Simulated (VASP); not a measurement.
# GaOs12 in VASP: relaxation of the atoms with PBE

Aim: the relaxation of the atoms of GaOs12 with PBE.

Everything below comes from runs of VASP 6.6.1. Logs are shortened: lines on timing, memory, paths and dates and some standing lists are left out, and cuts for length are marked.

## Step 1: The cell of the first run

The cell holds a slab with vacuum, 13 atoms: a = 5.480 Å, b = 5.480 Å, c = 15.326 Å, α = 90.00°, β = 90.00°, γ = 60.00°.

## Step 2: Relaxation of the atoms, PBE

INCAR

```
SYSTEM = GaOs12
PREC = Accurate
ENCUT = 520
EDIFF = 1E-6
ISMEAR = 0
SIGMA = 0.05
LREAL = .False.
LASPH = .True.
NELM = 60
ALGO = Normal
ISIF = 2
LWAVE = .False.
LCHARG = .False.
GGA = PE
IBRION = 2
NSW = 80
EDIFFG = -0.03
KPAR = 4
```

KPOINTS

```
Automatic mesh
0
Gamma
  4 4 1
  0 0 0
```

POSCAR

```
GaOs12
1.0
    5.4800000000      0.0000000000      0.0000000000
    2.7400000000      4.7458190000      0.0000000000
    0.0000000000      0.0000000000     15.3264600000
Os Ga
12 1
Selective dynamics
Direct
    0.0000000000      0.0000000000      0.0652466000  F F F
    0.5000000000      0.0000000000      0.0652466000  F F F
    0.0000000000      0.5000000000      0.0652466000  F F F
    0.5000000000      0.5000000000      0.0652466000  F F F
   -0.1666667000      0.3333333000      0.2063901000  T T T
    0.3333333000      0.3333333000      0.2063901000  T T T
   -0.1666667000      0.8333333000      0.2063901000  T T T
    0.3333333000      0.8333333000      0.2063901000  T T T
    0.0000000000      0.0000000000      0.3475336000  T T T
    0.5000000000      0.0000000000      0.3475336000  T T T
    0.0000000000      0.5000000000      0.3475336000  T T T
    0.5000000000      0.5000000000      0.3475336000  T T T
    0.3210906000      0.3417033000      0.4956435000  T T T
```

Potentials or basis: VASP PAW PBE potentials, release 64 (Os, Ga_d).

Started as:

```bash
> cat potpaw_PBE.64/Os/POTCAR potpaw_PBE.64/Ga_d/POTCAR > POTCAR
> mpirun -np 4 vasp_std > vasp.out
```

OUTCAR:

```text
SYSTEM = GaOs12
   PREC = Accurate
   ENCUT = 520
   EDIFF = 1E-6
   ISMEAR = 0
   LREAL = .False.
   LASPH = .True.
   NELM = 60
   ISIF = 2
   GGA = PE
   IBRION = 2
   NSW = 80
   EDIFFG = -0.03

 ion  position               nearest neighbor table
   1  0.000  0.000  0.065-   5 2.68   8 2.68   7 2.68   3 2.74   3 2.74   4 2.74   4 2.74   2 2.74
                             2 2.74
   2  0.500  0.000  0.065-   6 2.68   7 2.68   8 2.68   4 2.74   3 2.74   4 2.74   3 2.74   1 2.74
                             1 2.74
   3  0.000  0.500  0.065-   7 2.68   6 2.68   5 2.68   1 2.74   1 2.74   2 2.74   2 2.74   4 2.74
                             4 2.74
   4  0.500  0.500  0.065-   8 2.68   5 2.68   6 2.68   2 2.74   1 2.74   2 2.74   1 2.74   3 2.74
                             3 2.74
   5  0.833  0.333  0.206-   1 2.68   9 2.68   4 2.68  12 2.68  11 2.68   3 2.68   7 2.74   7 2.74
                             8 2.74   8 2.74   6 2.74   6 2.74
   6  0.333  0.333  0.206-   2 2.68  10 2.68   3 2.68  11 2.68   4 2.68  12 2.68   8 2.74   7 2.74
                             8 2.74   7 2.74   5 2.74   5 2.74
   7  0.833  0.833  0.206-   3 2.68  11 2.68  10 2.68   2 2.68   1 2.68   9 2.68   5 2.74   5 2.74
                             6 2.74   6 2.74   8 2.74   8 2.74
   8  0.333  0.833  0.206-   4 2.68  12 2.68   9 2.68   1 2.68  10 2.68   2 2.68   6 2.74   5 2.74
                             6 2.74   5 2.74   7 2.74   7 2.74
   9  0.000  0.000  0.348-   5 2.68   8 2.68   7 2.68  11 2.74  11 2.74  12 2.74  12 2.74  10 2.74
                            10 2.74
  10  0.500  0.000  0.348-   6 2.68   7 2.68   8 2.68  12 2.74  11 2.74  12 2.74  11 2.74   9 2.74
                             9 2.74  13 2.79
  11  0.000  0.500  0.348-   7 2.68   6 2.68   5 2.68  13 2.73   9 2.74   9 2.74  10 2.74  10 2.74
                            12 2.74  12 2.74
  12  0.500  0.500  0.348-   8 2.68   5 2.68   6 2.68  10 2.74   9 2.74  10 2.74   9 2.74  11 2.74
                            11 2.74  13 2.78
  13  0.321  0.342  0.496-  11 2.73  12 2.78  10 2.79

  LATTYP: Found a hexagonal cell.
 ALAT       =     5.4799998158
 C/A-ratio  =     2.7967993641

  Lattice vectors:

 A1 = (  -2.7400000000,  -4.7458190000,   0.0000000000)
 A2 = (   5.4800000000,   0.0000000000,   0.0000000000)
 A3 = (   0.0000000000,   0.0000000000,  15.3264600000)

Analysis of symmetry for initial positions (statically):
=====================================================================
 Subroutine PRICEL returns:
 Original cell was already a primitive cell.

 Routine SETGRP: Setting up the symmetry group for a
 hexagonal supercell.

 Subroutine GETGRP returns: Found  1 space group operations
 (whereof  1 operations were pure point group operations)
 out of a pool of 24 trial point group operations.

The static configuration has the point symmetry C_1 .

Analysis of symmetry for dynamics (positions and initial velocities):
=====================================================================
 Subroutine PRICEL returns:
 Original cell was already a primitive cell.

 Routine SETGRP: Setting up the symmetry group for a
 hexagonal supercell.

 Subroutine GETGRP returns: Found  1 space group operations
 (whereof  1 operations were pure point group operations)
 out of a pool of 24 trial point group operations.

The dynamic configuration has the point symmetry C_1 .

Analysis of constrained symmetry for selective dynamics:
=====================================================================
 Subroutine PRICEL returns:
 Original cell was already a primitive cell.

 Routine SETGRP: Setting up the symmetry group for a
 hexagonal supercell.

 Subroutine GETGRP returns: Found  1 space group operations
 (whereof  1 operations were pure point group operations)
 out of a pool of 24 trial point group operations.

The constrained configuration has the point symmetry C_1 .

 Subroutine INISYM returns: Found  1 space group operations
 (whereof  1 operations are pure point group operations),
 and found     1 'primitive' translations

----------------------------------------------------------------------------------------

                                     Primitive cell

  volume of cell :     398.5966

  direct lattice vectors                    reciprocal lattice vectors
     5.480000000  0.000000000  0.000000000     0.182481752 -0.105355893  0.000000000
     2.740000000  4.745819000  0.000000000     0.000000000  0.210711787  0.000000000
     0.000000000  0.000000000 15.326460000     0.000000000  0.000000000  0.065246639

  length of vectors
     5.480000000  5.479999816 15.326460000     0.210711779  0.210711787  0.065246639

  position of ions in fractional coordinates (direct lattice)
     0.000000000  0.000000000  0.065246600
     0.500000000  0.000000000  0.065246600
     1.000000000  0.500000000  0.065246600
     0.500000000  0.500000000  0.065246600
     0.833333300  0.333333300  0.206390100
     0.333333300  0.333333300  0.206390100
     0.833333300  0.833333300  0.206390100
     0.333333300  0.833333300  0.206390100
     0.000000000  0.000000000  0.347533600
     0.500000000  0.000000000  0.347533600
     1.000000000  0.500000000  0.347533600
     0.500000000  0.500000000  0.347533600
     0.321090600  0.341703300  0.495643500

  ion indices of the primitive-cell ions
   primitive index   ion index
                 1           1
                 2           2
                 3           3
                 4           4
                 5           5
                 6           6
                 7           7
                 8           8
                 9           9
                10          10
                11          11
                12          12
                13          13

----------------------------------------------------------------------------------------

 KPOINTS: Automatic mesh

Automatic generation of k-mesh.
 Grid dimensions read from file:
 generate k-points for:    4    4    1

 Generating k-lattice:

  Cartesian coordinates                     Fractional coordinates (reciprocal lattice)
     0.045620438 -0.026338973  0.000000000     0.250000000 -0.000000000  0.000000000
     0.000000000  0.052677947  0.000000000     0.000000000  0.250000000  0.000000000
     0.000000000  0.000000000  0.065246639     0.000000000  0.000000000  1.000000000

  Length of vectors
     0.052677945  0.052677947  0.065246639

  Shift w.r.t. Gamma in fractional coordinates (k-lattice)
     0.000000000  0.000000000  0.000000000

 Subroutine IBZKPT returns following result:
 ===========================================

 Found     10 irreducible k-points:

 Following reciprocal coordinates:
            Coordinates               Weight
  0.000000  0.000000  0.000000      1.000000
  0.250000  0.000000  0.000000      2.000000
  0.250000  0.250000  0.000000      2.000000
  0.000000  0.250000  0.000000      2.000000
  0.500000  0.000000  0.000000      1.000000
  0.500000  0.500000  0.000000      1.000000
  0.000000  0.500000  0.000000      1.000000
  0.500000  0.250000  0.000000      2.000000
  0.250000  0.500000  0.000000      2.000000
 -0.250000  0.250000  0.000000      2.000000
   k-points           NKPTS =     10   k-points in BZ     NKDIM =     10   number of bands    NBANDS=     65
   number of dos      NEDOS =    301   number of ions     NIONS =     13
   total plane-waves  NPLWV = 211680
   dimension x,y,z NGX =    42 NGY =   42 NGZ =  120
   dimension x,y,z NGXF=    84 NGYF=   84 NGZF=  240
   ions per type =              12   1
   NGX,Y,Z   is equivalent  to a cutoff of  12.74, 12.74, 13.02 a.u.
   NGXF,Y,Z  is equivalent  to a cutoff of  25.48, 25.48, 26.03 a.u.
 SYSTEM =  GaOs12
   PREC   = accura    normal or accurate (medium, high low for compatibility)
   ISTART =      0    job   : 0-new  1-cont  2-samecut
   ICHARG =      2    charge: 1-file 2-atom 10-const
   ISPIN  =      1    spin polarized calculation?
   LNONCOLLINEAR =      F non collinear calculations
   LSORBIT =      F    spin-orbit coupling
   LASPH  =      T    aspherical Exc in radial PAW
   ENCUT  =  520.0 eV  38.22 Ry    6.18 a.u.  10.19 10.19 28.50*2*pi/ulx,y,z
   NELM   =     60;   NELMIN=  2; NELMDL= -5     # of ELM steps
   EDIFF  = 0.1E-05   stopping-criterion for ELM
   LREAL  =      F    real-space projection
   EDIFFG = -.3E-01   stopping-criterion for IOM
   NSW    =     80    number of steps for IOM
   IBRION =      2    ionic relax: 0-MD 1-quasi-New 2-CG
   NFREE  =      1    steps in history (QN), initial steepest desc. (CG)
   ISIF   =      2    stress and relaxation
   ISYM   =      2    0-nonsym 1-usesym 2-fastsym
   POTIM  = 0.5000    time-step for ionic-motion
   TEBEG  =    0.0;   TEEND  =   0.0 temperature during run
   PSTRESS=    0.0 pullay stress
   NELECT =     109.0000    total number of electrons
   NUPDOWN=      -1.0000    fix difference up-down
   EMIN   =  10.00;   EMAX   =-10.00  energy-range for DOS
   EFERMI =   0.00;   METHOD = LEGACY
   ISMEAR =     0;   SIGMA  =   0.05  broadening in eV -4-tet -1-fermi 0-gaus
   EFERMI_NEDOS =   21; number of points for ismear=-14 and -15
   IALGO  =     38    algorithm
   IMIX   =      4    mixing-type and parameters
     AMIX     =   0.40;   BMIX     =  1.00
     AMIX_MAG =   1.60;   BMIX_MAG =  1.00
  volume/ion in A,a.u.               =      30.66       206.91
  Fermi-wavevector in a.u.,A,eV,Ry     =   1.062607  2.008035 15.362781  1.129133
  Thomas-Fermi vector in A             =   2.198063
   LORBIT       =      0    0 simple, 1 ext, 2 COOP (PROOUT), +10 PAW based schemes
   GGA     = PE    functional components
   LHFCALC =     F    Hartree Fock is set to
   AEXX    =    0.0000 exact exchange contribution
   IVDW    =     0    specifies the selected vdW correction
   LEPSILON=     F    determine dielectric tensor
   LRPA    =     F    only Hartree local field effects (RPA)
 conjugate gradient relaxation of ions
 non-spin polarized calculation
 Gauss-broadening in eV      SIGMA  =   0.05
  energy-cutoff  :      520.00
  volume of cell :      398.60
 maximum number of plane-waves:     10779
 NGX is ok and might be reduce to    42

--------------------------------------- Ionic step        1  -------------------------------------------

 number of electron     109.0000016 magnetization

 Free energy of the ion-electron system (eV)
  ---------------------------------------------------
  ext. energy  EPLUGINS =         0.00000000
  ---------------------------------------------------
  free energy    TOTEN  =      -129.03034570 eV

  energy without entropy =     -129.01062618  energy(sigma->0) =     -129.02048594

------------------------ aborting loop because EDIFF is reached ----------------------------------------

  FORCE on cell =-STRESS in cart. coord.  units (eV):
  Direction    XX          YY          ZZ          XY          YZ          ZX
  --------------------------------------------------------------------------------------
  -------------------------------------------------------------------------------------
  Total      -13.3561058    -13.4386255    -17.5310139     -0.0440075     -0.0489916      0.0599885
  in kB      -53.6854810    -54.0171725    -70.4667159     -0.1768903     -0.1969238      0.2411265
  external PRESSURE =     -59.3897898 kB  Pullay stress =       0.0000000 kB
[... 122 lines left out ...]
  FREE ENERGIE OF THE ION-ELECTRON SYSTEM (eV)
  ---------------------------------------------------
  free  energy   TOTEN  =      -129.2402297415 eV

  energy  without entropy=     -129.2181195523  energy(sigma->0) =     -129.22917465

[... ionic steps 4 to 14 ...]

--------------------------------------- Ionic step       15  -------------------------------------------

 number of electron     109.0000002 magnetization

------------------------ aborting loop because EDIFF is reached ----------------------------------------

  FORCE on cell =-STRESS in cart. coord.  units (eV):
  Direction    XX          YY          ZZ          XY          YZ          ZX
  --------------------------------------------------------------------------------------
  -------------------------------------------------------------------------------------
  Total       -6.7108614     -6.8152040     -0.0376216     -0.0512409     -0.1369439      0.1577645
  in kB      -26.9746157    -27.3940254     -0.1512218     -0.2059653     -0.5504523      0.6341418
  external PRESSURE =     -18.1732877 kB  Pullay stress =       0.0000000 kB
[... 79 lines left out ...]
  energy  without entropy=     -129.3898974095  energy(sigma->0) =     -129.40172106

--------------------------------------- Ionic step       17  -------------------------------------------

 number of electron     109.0000003 magnetization

 Free energy of the ion-electron system (eV)
  ---------------------------------------------------
  ext. energy  EPLUGINS =         0.00000000
  ---------------------------------------------------
  free energy    TOTEN  =      -129.41369171 eV

  energy without entropy =     -129.38989830  energy(sigma->0) =     -129.40179501

 E-fermi :   1.6773     XC(G=0):  -7.7813

 val. band max:        1.6492142359   @ k =   0.0000   0.5000   0.0000
 cond. band min:       1.6879110156   @ k =   0.2500   0.0000   0.0000
 fundamental gap:      0.0386967798
 Fermi energy:         1.6773489765

 k-point     1 :       0.0000    0.0000    0.0000
  band No.  band energies     occupation
      1     -12.8567      2.00000
      2     -12.8556      2.00000
      3     -12.8357      2.00000
      4     -12.8207      2.00000
      5     -12.8197      2.00000
      6      -8.4890      2.00000
[... 709 lines left out ...]
  FREE ENERGIE OF THE ION-ELECTRON SYSTEM (eV)
  ---------------------------------------------------
  free  energy   TOTEN  =      -129.4136917082 eV

  energy  without entropy=     -129.3898983047  energy(sigma->0) =     -129.40179501

 reached required accuracy - stopping structural energy minimisation
```

Run time: 38 min. Hardware: 4 MPI ranks of Intel Xeon Platinum 8259CL at 2.50GHz (Skylake/Cascade Lake), shared host; peak memory 0.64 GiB.

Results:

| Property | Result |
| --- | --- |
| Free energy | -129.4137 eV |
| Energy gained by relaxing | 29.5 meV/atom |
| Ionic steps | 17 |
| Band gap on the k mesh | zero (an odd number of electrons rules out a gap without spin polarisation) |

Step by step:
```
step  energy change (eV)  largest force on free atoms (eV/Å)  pressure (GPa)
   1              0.0000                              1.0248           -5.94
   2             -0.1341                              0.6784           -5.09
   3             -0.2099                              0.7950           -3.77
   4             -0.2841                              0.6822           -3.24
   5             -0.2958                              0.6532           -2.89
   6             -0.3336                              0.5390           -2.63
   7             -0.3520                              0.3536           -2.23
   8             -0.3701                              0.2526           -1.83
   9             -0.3701                              0.2538           -1.81
  10             -0.3811                              0.0971           -1.78
  11             -0.3822                              0.0726           -1.77
  12             -0.3827                              0.0581           -1.82
  13             -0.3828                              0.0472           -1.81
  14             -0.3830                              0.0392           -1.82
  15             -0.3830                              0.0375           -1.82
  16             -0.3832                              0.0336           -1.84
  17             -0.3833                              0.0274           -1.87
```

Final structure:
```
Os Ga
1.0
     5.48000    0.00000    0.00000
     2.74000    4.74582    0.00000
     0.00000    0.00000   15.32646
Os Ga
12 1
Direct
  0.00000 0.00000 0.06525
  0.50000 0.00000 0.06525
  0.00000 0.50000 0.06525
  0.50000 0.50000 0.06525
  0.83340 0.33270 0.20191
  0.33302 0.33354 0.20187
  0.83338 0.83401 0.20192
  0.33223 0.83395 0.20193
  0.99953 0.00030 0.33861
  0.50590 0.98751 0.34051
  0.98577 0.50719 0.34042
  0.50602 0.50686 0.34049
  0.32838 0.33699 0.47340
```

Caveat: there is no dipole correction, which matters where the two faces differ; spin-orbit coupling is left out, which moves the levels of the heavy elements.

The gap in the log of VASP goes by the Fermi energy; the results here count the filled bands.